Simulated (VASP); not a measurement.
# Mg (P6_3/mmc) in VASP: elastic constants with PBEsol

Aim: the elastic constants of Mg with PBEsol.

Everything below comes from runs of VASP 6.6.1. Logs are shortened: lines on timing, memory, paths and dates and some standing lists are left out, and cuts for length are marked.

### Step 1. The cell of the first run

It takes space group P6_3/mmc (No. 194, hexagonal). Conventional cell: a = 3.152 Å, b = 3.152 Å, c = 5.104 Å, α = 90.00°, β = 90.00°, γ = 120.00°. Mg (site symmetry -6m2) has 12 Mg at 3.13 to 3.15 Å within 4.1 Å.

### Step 2. Elastic constants, PBEsol

The input, INCAR:

```
PREC = Accurate
ENCUT = 600
EDIFF = 1E-8
ISMEAR = -1
SIGMA = 0.08
LREAL = False
LASPH = True
NELM = 60
ALGO = Normal
ISIF = 3
LWAVE = False
LCHARG = False
GGA = PS
NBANDS = 9
IBRION = 6
NFREE = 2
POTIM = 0.015
NSW = 1
```

The input, KPOINTS:

```
Automatic mesh
0
Gamma
  18 18 10
```

The input, POSCAR:

```
Mg
1.0
    3.1520055389      0.0000000000      0.0000000000
   -1.5760027695      2.7297168696      0.0000000000
    0.0000000000      0.0000000000      5.1035654670
Mg
2
Direct
    0.3333333333      0.6666666667      0.2500000000
    0.6666666667      0.3333333333      0.7500000000
```

Potentials or basis: VASP PAW PBE potentials, release 64 (Mg).

The run is started by

```
$ cat potpaw_PBE.64/Mg/POTCAR > POTCAR
$ mpirun -np 1 vasp_std > vasp.out
```

OUTCAR:

```text
PREC = Accurate
   ENCUT = 600
   EDIFF = 1E-8
   ISMEAR = -1
   LREAL = False
   LASPH = True
   NELM = 60
   ISIF = 3
   GGA = PS
   IBRION = 6
   NFREE = 2
   POTIM = 0.015
   NSW = 1

 ion  position               nearest neighbor table
   1  0.333  0.667  0.250-   2 3.13   2 3.13   2 3.13   2 3.13   2 3.13   2 3.13
   2  0.667  0.333  0.750-   1 3.13   1 3.13   1 3.13   1 3.13   1 3.13   1 3.13

  LATTYP: Found a hexagonal cell.
 ALAT       =     3.1520055389
 C/A-ratio  =     1.6191486354

  Lattice vectors:

 A1 = (   3.1520055389,   0.0000000000,   0.0000000000)
 A2 = (  -1.5760027695,   2.7297168696,   0.0000000000)
 A3 = (   0.0000000000,   0.0000000000,   5.1035654670)

Analysis of symmetry for initial positions (statically):
=====================================================================
 Subroutine PRICEL returns:
 Original cell was already a primitive cell.

 Routine SETGRP: Setting up the symmetry group for a
 hexagonal supercell.

 Subroutine GETGRP returns: Found 24 space group operations
 (whereof 12 operations were pure point group operations)
 out of a pool of 24 trial point group operations.

The static configuration has the point symmetry D_3d.
 The point group associated with its full space group is D_6h.

Analysis of symmetry for dynamics (positions and initial velocities):
=====================================================================
 Subroutine PRICEL returns:
 Original cell was already a primitive cell.

 Routine SETGRP: Setting up the symmetry group for a
 hexagonal supercell.

 Subroutine GETGRP returns: Found 24 space group operations
 (whereof 12 operations were pure point group operations)
 out of a pool of 24 trial point group operations.

The dynamic configuration has the point symmetry D_3d.
 The point group associated with its full space group is D_6h.

 Subroutine INISYM returns: Found 24 space group operations
 (whereof 12 operations are pure point group operations),
 and found     1 'primitive' translations

----------------------------------------------------------------------------------------

                                     Primitive cell

  volume of cell :      43.9115

  direct lattice vectors                    reciprocal lattice vectors
     3.152005539  0.000000000  0.000000000     0.317258326  0.183169180  0.000000000
    -1.576002770  2.729716870  0.000000000     0.000000000  0.366338360  0.000000000
     0.000000000  0.000000000  5.103565467     0.000000000  0.000000000  0.195941447

  length of vectors
     3.152005539  3.152005539  5.103565467     0.366338360  0.366338360  0.195941447

  position of ions in fractional coordinates (direct lattice)
     0.333333333  0.666666667  0.250000000
     0.666666667  0.333333333  0.750000000

  ion indices of the primitive-cell ions
   primitive index   ion index
                 1           1
                 2           2

----------------------------------------------------------------------------------------

 KPOINTS: Automatic mesh

Automatic generation of k-mesh.
 Grid dimensions read from file:
 generate k-points for:   18   18   10

 Generating k-lattice:

  Cartesian coordinates                     Fractional coordinates (reciprocal lattice)
     0.017625463  0.010176066  0.000000000     0.055555556 -0.000000000  0.000000000
     0.000000000  0.020352131  0.000000000     0.000000000  0.055555556  0.000000000
     0.000000000  0.000000000  0.019594145     0.000000000  0.000000000  0.100000000

  Length of vectors
     0.020352131  0.020352131  0.019594145

  Shift w.r.t. Gamma in fractional coordinates (k-lattice)
     0.000000000  0.000000000  0.000000000

 Subroutine IBZKPT returns following result:
 ===========================================

 Found    222 irreducible k-points:

 Following reciprocal coordinates:
            Coordinates               Weight
  0.000000  0.000000  0.000000      1.000000
[... 56 lines left out ...]
   EFERMI =   0.00;   METHOD = LEGACY
   ISMEAR =    -1;   SIGMA  =   0.08  broadening in eV -4-tet -1-fermi 0-gaus
   EFERMI_NEDOS =   21; number of points for ismear=-14 and -15
   IALGO  =     38    algorithm
   IMIX   =      4    mixing-type and parameters
     AMIX     =   0.40;   BMIX     =  1.00
     AMIX_MAG =   1.60;   BMIX_MAG =  1.00
  volume/ion in A,a.u.               =      21.96       148.16
  Fermi-wavevector in a.u.,A,eV,Ry     =   0.736606  1.391984  7.382369  0.542589
  Thomas-Fermi vector in A             =   1.830086
   LORBIT       =      0    0 simple, 1 ext, 2 COOP (PROOUT), +10 PAW based schemes
   GGA     = PS    functional components
   LHFCALC =     F    Hartree Fock is set to
   AEXX    =    0.0000 exact exchange contribution
   IVDW    =     0    specifies the selected vdW correction
   LEPSILON=     F    determine dielectric tensor
   LRPA    =     F    only Hartree local field effects (RPA)
 finite differences with symmetry
 non-spin polarized calculation
  energy-cutoff  :      600.00
  volume of cell :       43.91
 maximum number of plane-waves:      1484
 NGX is ok and might be reduce to    28
   NGX = 13   NGY = 13   NGZ = 21

--------------------------------------- Ionic step        1  -------------------------------------------

 number of electron       4.0000000 magnetization

 Free energy of the ion-electron system (eV)
  ---------------------------------------------------
  ext. energy  EPLUGINS =         0.00000000
  ---------------------------------------------------
  free energy    TOTEN  =        -3.45324222 eV

  energy without entropy =       -3.43614292  energy(sigma->0) =       -3.44469257

------------------------ aborting loop because EDIFF is reached ----------------------------------------

  FORCE on cell =-STRESS in cart. coord.  units (eV):
  Direction    XX          YY          ZZ          XY          YZ          ZX
  --------------------------------------------------------------------------------------
  -------------------------------------------------------------------------------------
  Total        0.2658184      0.2658184      0.2611279     -0.0000000      0.0000000      0.0000000
  in kB        9.6987860      9.6987860      9.5276468     -0.0000000      0.0000000      0.0000000
  external PRESSURE =       9.6417396 kB  Pullay stress =       0.0000000 kB
[... 89 lines left out ...]
  FREE ENERGIE OF THE ION-ELECTRON SYSTEM (eV)
  ---------------------------------------------------
  free  energy   TOTEN  =        -3.4468112454 eV

  energy  without entropy=       -3.4298416902  energy(sigma->0) =       -3.43832647

[... ionic steps 4 to 14 ...]

--------------------------------------- Ionic step       15  -------------------------------------------

 number of electron       4.0000000 magnetization

------------------------ aborting loop because EDIFF is reached ----------------------------------------
[... 67 lines left out ...]
--------------------------------------- Ionic step       17  -------------------------------------------

 number of electron       4.0000000 magnetization

 Free energy of the ion-electron system (eV)
  ---------------------------------------------------
  ext. energy  EPLUGINS =         0.00000000
  ---------------------------------------------------
  free energy    TOTEN  =        -3.45288879 eV

  energy without entropy =       -3.43578879  energy(sigma->0) =       -3.44433879

 E-fermi :   2.8226     XC(G=0):  -8.6746

 val. band max:        2.7951168739   @ k =   0.2778   0.2222   0.2000
 cond. band min:       2.8363355103   @ k =   0.2222   0.0556   0.0000
 fundamental gap:      0.0412186365
 Fermi energy:         2.8225769842

 k-point     1 :       0.0000    0.0000    0.0000
  band No.  band energies     occupation
      1      -4.2963      2.00000
      2       1.0826      2.00000
      3       1.6167      2.00000
      4      13.9831      0.00000
      5      13.9831      0.00000
      6      14.1858      0.00000
      7      14.1858      0.00000
      8      14.9201      0.00000
      9      16.6482      0.00000
[... 265 lines left out ...]
 k-point    24 :       0.3889    0.1111    0.0000
  band No.  band energies     occupation
      1      -0.2039      2.00000
      2       1.8953      1.99998
      3       4.8954      0.00000
      4       5.5714      0.00000
      5       6.9005      0.00000
      6       6.9839      0.00000
      7       8.7539      0.00000
      8      12.1610      0.00000
      9      13.2610      0.00000

 [... further k-points ...]
[... 5 lines left out ...]
  --------------------------------------------------------------------------------------
  -------------------------------------------------------------------------------------
  Total        0.2663611      0.2663611      0.2628491     -0.0000000      0.0000000     -0.0000000
  in kB        9.7185872      9.7185872      9.5904471     -0.0000000      0.0000000     -0.0000000
  external PRESSURE =       9.6758739 kB  Pullay stress =       0.0000000 kB
[... 17 lines left out ...]
  FREE ENERGIE OF THE ION-ELECTRON SYSTEM (eV)
  ---------------------------------------------------
  free  energy   TOTEN  =        -3.4528887901 eV

  energy  without entropy=       -3.4357887863  energy(sigma->0) =       -3.44433879

 INTERNAL STRAIN TENSORS FROM STRAINED CELLS
 ============================================

 INTERNAL STRAIN TENSOR FOR ION    1 for displacements in x,y,z  (eV/Angst):
          X           Y           Z          XY          YZ          ZX
  --------------------------------------------------------------------------------
  x     0.00000    -0.00000     0.00000    -0.94971     0.00000     0.00000
  y    -0.94499     0.94495     0.00000    -0.00000    -0.00000    -0.00000
  z     0.00000     0.00000     0.00000     0.00000    -0.00299    -0.00000

 INTERNAL STRAIN TENSORS FROM DISPLACED ATOMS
 ============================================

 INTERNAL STRAIN TENSOR FOR ION    1 for displacements in x,y,z  (eV/Angst):
          X           Y           Z          XY          YZ          ZX
  --------------------------------------------------------------------------------
  x     0.00000    -0.00000    -0.00000    -0.93986     0.00000     0.00000
  y    -0.93986     0.93986     0.00000    -0.00000     0.00000     0.00000
  z    -0.00000     0.00000     0.00000    -0.00000     0.00000     0.00000

 INTERNAL STRAIN TENSOR FOR ION    2 for displacements in x,y,z  (eV/Angst):
          X           Y           Z          XY          YZ          ZX
  --------------------------------------------------------------------------------
  x    -0.00000     0.00000     0.00000     0.93986     0.00000     0.00000
  y     0.93986    -0.93986    -0.00000     0.00000     0.00000     0.00000
  z     0.00000    -0.00000    -0.00000     0.00000     0.00000    -0.00000

 Eigenvectors and eigenvalues of the dynamical matrix
 ----------------------------------------------------

   1 f  =    7.948953 THz    49.944745 2PiTHz  265.148535 cm-1    32.874214 meV
             X         Y         Z           dx          dy          dz
     -0.000000  1.819811  1.275891     0.000000    0.000000   -0.707107
      1.576003  0.909906  3.827674     0.000000    0.000000    0.707107
[... 16 lines left out ...]
   5 f  =    0.000000 THz     0.000000 2PiTHz    0.000000 cm-1     0.000000 meV
             X         Y         Z           dx          dy          dz
     -0.000000  1.819811  1.275891     0.000000   -0.000000    0.707107
      1.576003  0.909906  3.827674     0.000000    0.000000    0.707107

   6 f/i=    0.000000 THz     0.000000 2PiTHz    0.000002 cm-1     0.000000 meV
             X         Y         Z           dx          dy          dz
     -0.000000  1.819811  1.275891    -0.217481   -0.672831   -0.000000
      1.576003  0.909906  3.827674    -0.217481   -0.672831    0.000000

--------------------------------------------------------------------------------------------------------

 ELASTIC MODULI CONTR FROM IONIC RELAXATION (kBar)
 Direction    XX          YY          ZZ          XY          YZ          ZX
 --------------------------------------------------------------------------------
 XX         -41.3309     41.3309      0.0000      0.0000      0.0000      0.0000
 YY          41.3309    -41.3309     -0.0000      0.0000      0.0000     -0.0000
 ZZ           0.0000     -0.0000     -0.0000     -0.0000      0.0000     -0.0000
 XY           0.0000      0.0000     -0.0000    -41.3309      0.0000      0.0000
 YZ           0.0000      0.0000      0.0000      0.0000      0.0000      0.0000
 ZX           0.0000     -0.0000     -0.0000      0.0000      0.0000     -0.0000
 --------------------------------------------------------------------------------

 TOTAL ELASTIC MODULI (kBar)
 Direction    XX          YY          ZZ          XY          YZ          ZX
 --------------------------------------------------------------------------------
 XX         713.0638    273.8804    238.8954     -0.0000      0.0000     -0.0000
 YY         273.8804    713.0638    238.8954     -0.0000     -0.0000     -0.0000
 ZZ         238.8954    238.8954    736.1375     -0.0000      0.0000     -0.0000
 XY          -0.0000     -0.0000     -0.0000    219.5917      0.0000      0.0000
 YZ          -0.0000     -0.0000      0.0000      0.0000    182.0914     -0.0000
 ZX          -0.0000     -0.0000     -0.0000      0.0000     -0.0000    182.0914
 --------------------------------------------------------------------------------
```

Wall time 15 min (1 thread of Intel Xeon 6975P-C (Granite Rapids), shared host); peak memory 0.86 GiB.

What came out:

```yaml
Voigt_bulk_modulus: 42 GPa
Highest_phonon_frequency_at_Γ: 265 cm⁻¹
```

Phonon frequencies in cm⁻¹ (negative: imaginary):
```csv
q point,frequencies
"(0.000, 0.000, 0.000)",0 0 0 132 132 265
```

Elastic tensor in Voigt notation (GPa, in the Cartesian axes of the cell as first typed):
```
72 28 25  0  0  0
28 72 25  0  0  0
25 25 75  0  0  0
 0  0  0 18  0  0
 0  0  0  0 18  0
 0  0  0  0  0 22
```

Clamped-ion elastic tensor (GPa):
```
76 24 25  0  0  0
24 76 25  0  0  0
25 25 75  0  0  0
 0  0  0 18  0  0
 0  0  0  0 18  0
 0  0  0  0  0 26
```

On the elastic constants: the cell is under a pressure of 0.96 GPa, the mean of the first three numbers on OUTCAR's first "in kB" line. With IBRION = 6, VASP's tables follow a convention in which the nine constants of the upper-left block (C11, C12, …, C33) lack the cell's pressure, while stability, moduli and sound speeds follow from the slopes of stress against strain, which include it. So 0.96 GPa was added to those nine, and the others, such as C44, are unchanged. That makes C11 72 GPa in place of 71, and the Voigt bulk modulus 42 GPa in place of 41. The table in the OUTCAR excerpt is as VASP printed it.

Caveat: the PAW data sets were made with another functional, which shifts forces and pressure a little.
